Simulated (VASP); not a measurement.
# ZnS (F-43m) in VASP: notebook

The runs below take ZnS through single point, with PBE.

All numbers are computed with VASP 6.6.1; they aren't measurements. Logs are shortened: lines on timing, memory, paths and dates and some standing lists are left out, and cuts for length are marked.

**What was measured.**

“Electronic, vibrational, and thermodynamic properties of ZnS (zincblende and rocksalt structure)”, 2009, arxiv:0911.5022 quotes, for a bulk crystal of ZnS at 19 K: band gap 3.85 eV (direct).

The results are compared with them further down.

## 1. The cell of the first run

Symmetry: F-43m, No. 216, cubic system. The conventional cell has a = 5.443 Å, b = 5.443 Å, c = 5.443 Å, α = 90.00°, β = 90.00°, γ = 90.00°. Within 3.1 Å of Zn (site symmetry -43m) lie 4 S at 2.36 Å. Within 3.1 Å of S (site symmetry -43m) lie 4 Zn at 2.36 Å.

## 2. Single point, PBE

File INCAR:

```
PREC = Accurate ; ENCUT = 500
EDIFF = 1E-6 ; ISMEAR = 0
SIGMA = 0.02 ; LREAL = F
LASPH = T ; NELM = 120
ALGO = Normal ; ISIF = 2
LWAVE = F ; LCHARG = F
GGA = PE ; NBANDS = 16
GGA_COMPAT = F
```

File KPOINTS:

```
Automatic mesh
0
Gamma
  10 10 10
```

File POSCAR:

```
ZnS
1.0
    0.0000000000      2.7216654039      2.7216654039
    2.7216654039      0.0000000000      2.7216654039
    2.7216654039      2.7216654039      0.0000000000
Zn S
1 1
Direct
    0.2500000000      0.2500000000      0.2500000000
    0.0000000000      0.0000000000      0.0000000000
```

Potentials or basis: VASP PAW PBE potentials, release 64 (Zn, S).

On the command line:

```console
$ cat potpaw_PBE.64/Zn/POTCAR potpaw_PBE.64/S/POTCAR > POTCAR
$ mpirun -np 1 vasp_std > vasp.out
```

OUTCAR:

```text
PREC = Accurate
   ENCUT = 500
   EDIFF = 1E-6
   ISMEAR = 0
   LREAL = F
   LASPH = T
   NELM = 120
   ISIF = 2
   GGA = PE

 ion  position               nearest neighbor table
   1  0.250  0.250  0.250-   2 2.36   2 2.36   2 2.36   2 2.36
   2  0.000  0.000  0.000-   1 2.36   1 2.36   1 2.36   1 2.36

  LATTYP: Found a face centered cubic cell.
 ALAT       =     5.4433308078

  Lattice vectors:

 A1 = (   0.0000000000,   2.7216654039,   2.7216654039)
 A2 = (   2.7216654039,   0.0000000000,   2.7216654039)
 A3 = (   2.7216654039,   2.7216654039,   0.0000000000)

Analysis of symmetry for initial positions (statically):
=====================================================================
 Subroutine PRICEL returns:
 Original cell was already a primitive cell.

 Routine SETGRP: Setting up the symmetry group for a
 face centered cubic supercell.

 Subroutine GETGRP returns: Found 24 space group operations
 (whereof 24 operations were pure point group operations)
 out of a pool of 48 trial point group operations.

The static configuration has the point symmetry T_d .

Analysis of symmetry for dynamics (positions and initial velocities):
=====================================================================
 Subroutine PRICEL returns:
 Original cell was already a primitive cell.

 Routine SETGRP: Setting up the symmetry group for a
 face centered cubic supercell.

 Subroutine GETGRP returns: Found 24 space group operations
 (whereof 24 operations were pure point group operations)
 out of a pool of 48 trial point group operations.

The dynamic configuration has the point symmetry T_d .

 Subroutine INISYM returns: Found 24 space group operations
 (whereof 24 operations are pure point group operations),
 and found     1 'primitive' translations

----------------------------------------------------------------------------------------

                                     Primitive cell

  volume of cell :      40.3213

  direct lattice vectors                    reciprocal lattice vectors
     0.000000000  2.721665404  2.721665404    -0.183711047  0.183711047  0.183711047
     2.721665404  0.000000000  2.721665404     0.183711047 -0.183711047  0.183711047
     2.721665404  2.721665404  0.000000000     0.183711047  0.183711047 -0.183711047

  length of vectors
[... 74 lines left out ...]
   ISTART =      0    job   : 0-new  1-cont  2-samecut
   ICHARG =      2    charge: 1-file 2-atom 10-const
   ISPIN  =      1    spin polarized calculation?
   LNONCOLLINEAR =      F non collinear calculations
   LSORBIT =      F    spin-orbit coupling
   LASPH  =      T    aspherical Exc in radial PAW
   ENCUT  =  500.0 eV  36.75 Ry    6.06 a.u.   7.02  7.02  7.02*2*pi/ulx,y,z
   NELM   =    120;   NELMIN=  2; NELMDL= -5     # of ELM steps
   EDIFF  = 0.1E-05   stopping-criterion for ELM
   LREAL  =      F    real-space projection
   EDIFFG = 0.1E-04   stopping-criterion for IOM
   NSW    =      0    number of steps for IOM
   IBRION =     -1    ionic relax: 0-MD 1-quasi-New 2-CG
   NFREE  =      0    steps in history (QN), initial steepest desc. (CG)
   ISIF   =      2    stress and relaxation
   ISYM   =      2    0-nonsym 1-usesym 2-fastsym
   POTIM  = 0.5000    time-step for ionic-motion
   TEBEG  =    0.0;   TEEND  =   0.0 temperature during run
   PSTRESS=    0.0 pullay stress
   NELECT =      18.0000    total number of electrons
   NUPDOWN=      -1.0000    fix difference up-down
   EMIN   =  10.00;   EMAX   =-10.00  energy-range for DOS
   EFERMI =   0.00;   METHOD = LEGACY
   ISMEAR =     0;   SIGMA  =   0.02  broadening in eV -4-tet -1-fermi 0-gaus
   EFERMI_NEDOS =   21; number of points for ismear=-14 and -15
   IALGO  =     38    algorithm
   IMIX   =      4    mixing-type and parameters
     AMIX     =   0.40;   BMIX     =  1.00
     AMIX_MAG =   1.60;   BMIX_MAG =  1.00
  volume/ion in A,a.u.               =      20.16       136.05
  Fermi-wavevector in a.u.,A,eV,Ry     =   1.251183  2.364394 21.299371  1.565460
  Thomas-Fermi vector in A             =   2.385143
   LORBIT       =      0    0 simple, 1 ext, 2 COOP (PROOUT), +10 PAW based schemes
   GGA     = PE    functional components
   LHFCALC =     F    Hartree Fock is set to
   AEXX    =    0.0000 exact exchange contribution
   IVDW    =     0    specifies the selected vdW correction
   LEPSILON=     F    determine dielectric tensor
   LRPA    =     F    only Hartree local field effects (RPA)
 non-spin polarized calculation
 Gauss-broadening in eV      SIGMA  =   0.02
  energy-cutoff  :      500.00
  volume of cell :       40.32
 maximum number of plane-waves:      1034
   NGX = 13   NGY = 13   NGZ = 13

 number of electron      17.9999988 magnetization

 Free energy of the ion-electron system (eV)
  ---------------------------------------------------
  ext. energy  EPLUGINS =         0.00000000
  ---------------------------------------------------
  free energy    TOTEN  =        -6.85234651 eV

  energy without entropy =       -6.85234651  energy(sigma->0) =       -6.85234651

 E-fermi :   2.0488     XC(G=0):  -9.5283

 val. band max:        1.9066891036   @ k =   0.0000   0.0000   0.0000
 cond. band min:       3.9256594827   @ k =   0.0000   0.0000   0.0000
 fundamental gap:      2.0189703792
 Fermi energy:         2.0487808690

 k-point     1 :       0.0000    0.0000    0.0000
  band No.  band energies     occupation
      1     -11.0845      2.00000
      2      -4.3487      2.00000
      3      -4.3487      2.00000
      4      -4.3487      2.00000
      5      -3.8761      2.00000
      6      -3.8761      2.00000
[... 433 lines left out ...]
      3      -4.1149      2.00000
      4      -4.1053      2.00000
      5      -3.8495      2.00000
      6      -3.8223      2.00000
[... 8 lines left out ...]
     15      15.2363      0.00000
     16      17.6097      0.00000

 [... further k-points ...]
[... 5 lines left out ...]
  --------------------------------------------------------------------------------------
  -------------------------------------------------------------------------------------
  Total        0.0374715      0.0374715      0.0374715      0.0000000     -0.0000000      0.0000000
  in kB        1.4889404      1.4889404      1.4889404      0.0000000     -0.0000000      0.0000000
  external PRESSURE =       1.4889404 kB  Pullay stress =       0.0000000 kB

 VOLUME and BASIS-vectors are now :
 -----------------------------------------------------------------------------
  energy-cutoff  :      500.00
  volume of cell :       40.32
      direct lattice vectors                 reciprocal lattice vectors
     0.000000000  2.721665404  2.721665404    -0.183711047  0.183711047  0.183711047
     2.721665404  0.000000000  2.721665404     0.183711047 -0.183711047  0.183711047
     2.721665404  2.721665404  0.000000000     0.183711047  0.183711047 -0.183711047

 POSITION                                       TOTAL-FORCE (eV/Angst)
 -----------------------------------------------------------------------------------
      1.36083      1.36083      1.36083         0.000000      0.000000      0.000000
      0.00000      0.00000      0.00000        -0.000000     -0.000000     -0.000000
 -----------------------------------------------------------------------------------
    total drift:                               -0.000000     -0.000000     -0.000000

  FREE ENERGIE OF THE ION-ELECTRON SYSTEM (eV)
  ---------------------------------------------------
  free  energy   TOTEN  =        -6.8523465110 eV

  energy  without entropy=       -6.8523465110  energy(sigma->0) =       -6.85234651
```

OSZICAR:

```text
N       E                     dE             d eps       ncg     rms          rms(c)
DAV:   1     0.805365498033E+02    0.80537E+02   -0.83473E+03  1504   0.127E+03
DAV:   2    -0.225516130247E+01   -0.82792E+02   -0.76714E+02  1744   0.254E+02
DAV:   3    -0.723142276305E+01   -0.49763E+01   -0.49557E+01  1840   0.591E+01
DAV:   4    -0.727885011399E+01   -0.47427E-01   -0.47412E-01  1904   0.611E+00
DAV:   5    -0.727934917614E+01   -0.49906E-03   -0.49905E-03  1872   0.586E-01    0.659E+00
DAV:   6    -0.687202263232E+01    0.40733E+00   -0.73532E-01  2264   0.296E+01    0.517E+00
DAV:   7    -0.685262759958E+01    0.19395E-01   -0.24384E-01  1816   0.439E+00    0.266E+00
DAV:   8    -0.685190983578E+01    0.71776E-03   -0.49293E-03  1840   0.789E-01    0.697E-01
DAV:   9    -0.685218003917E+01   -0.27020E-03   -0.11943E-03  1896   0.278E-01    0.100E-01
DAV:  10    -0.685235351259E+01   -0.17347E-03   -0.22684E-04  1824   0.143E-01    0.570E-02
DAV:  11    -0.685234570178E+01    0.78108E-05   -0.35881E-05  1704   0.898E-02    0.701E-03
DAV:  12    -0.685234651098E+01   -0.80921E-06   -0.43353E-06  2064   0.212E-02
   1 F= -.68523465E+01 E0= -.68523465E+01  d E =-.405932E-26
```

Run time: 26 s. Hardware: 1 thread of AMD EPYC (Zen 3), shared host; peak memory 0.14 GiB.

What came out:

```yaml
Free_energy: -6.8523 eV
Pressure: 0.1 GPa
Band_gap_on_the_k_mesh: 2.02 eV
```

Levels at points of the mesh, in eV from the valence-band top:
| k point | band 5 | band 6 | band 7 | band 8 | band 9 | band 10 | band 11 | band 12 | band 13 | band 14 |
| --- | --- | --- | --- | --- | --- | --- | --- | --- | --- | --- |
| (0.00, 0.00, 0.00) | -5.78 | -5.78 | 0.00 | 0.00 | 0.00 | 2.02 | 6.41 | 6.41 | 6.41 | 11.74 |
| (0.50, 0.00, 0.00) | -5.75 | -5.59 | -5.15 | -0.83 | -0.83 | 3.27 | 6.94 | 6.94 | 8.79 | 12.07 |
| (0.50, 0.50, 0.00) | -5.71 | -5.57 | -4.47 | -2.14 | -2.14 | 3.46 | 4.07 | 10.83 | 11.82 | 11.82 |

## 3. Single point, PBE (21.37 Å³/atom)

This run uses another cell than the first one, of 21.37 Å³/atom.

File INCAR:

```
SYSTEM = ZnS
PREC = Accurate
ENCUT = 500
EDIFF = 1E-6
ISMEAR = 0
SIGMA = 0.02
LREAL = .FALSE.
LASPH = .TRUE.
NELM = 120
ALGO = Normal
ISIF = 2
LWAVE = .FALSE.
LCHARG = .FALSE.
GGA = PE
NBANDS = 16
GGA_COMPAT = .FALSE.
```

File KPOINTS:

```
Automatic mesh
0
G
  10 10 10
  0 0 0
```

File POSCAR:

```
ZnS
1.0
    0.0000000000      2.7750449441      2.7750449441
    2.7750449441      0.0000000000      2.7750449441
    2.7750449441      2.7750449441      0.0000000000
Zn S
1 1
Direct
    0.2500000000      0.2500000000      0.2500000000
    0.0000000000      0.0000000000      0.0000000000
```

Potentials or basis: VASP PAW PBE potentials, release 64 (Zn, S).

On the command line:

```console
$ cat potpaw_PBE.64/Zn/POTCAR potpaw_PBE.64/S/POTCAR > POTCAR
$ mpirun -np 1 vasp_std > vasp.out
```

Wall time 28 s (1 thread of Intel Xeon 8481C, shared host); peak memory 0.18 GiB.

Results (log left out):

```
Free energy            : -6.8266 eV
Pressure               : -3.5 GPa
Band gap on the k mesh : 1.77 eV
```

Levels at points of the mesh, in eV from the valence-band top:
```tsv
k point	band 7	band 8	band 9	band 10	band 11	band 12
(0.00, 0.00, 0.00)	0.00	0.00	0.00	1.77	6.44	6.44
(0.50, 0.00, 0.00)	-4.79	-0.76	-0.76	3.15	6.96	6.96
(0.50, 0.50, 0.00)	-4.25	-1.94	-1.94	3.58	4.05	10.44
```

Caveat: the cell stands under tension.

## 4. Comparison with measurements

Step 2. A measured gap of ZnS is 3.85 eV (direct; 19 K; quoted in “Electronic, vibrational, and thermodynamic properties of ZnS (zincblende and rocksalt structure)”, 2009, arxiv:0911.5022); the calculated 2.02 eV misses it by -1.83 eV. The value is that of PBE, without temperature or zero-point motion. Semilocal functionals fall short of measured gaps as a rule.
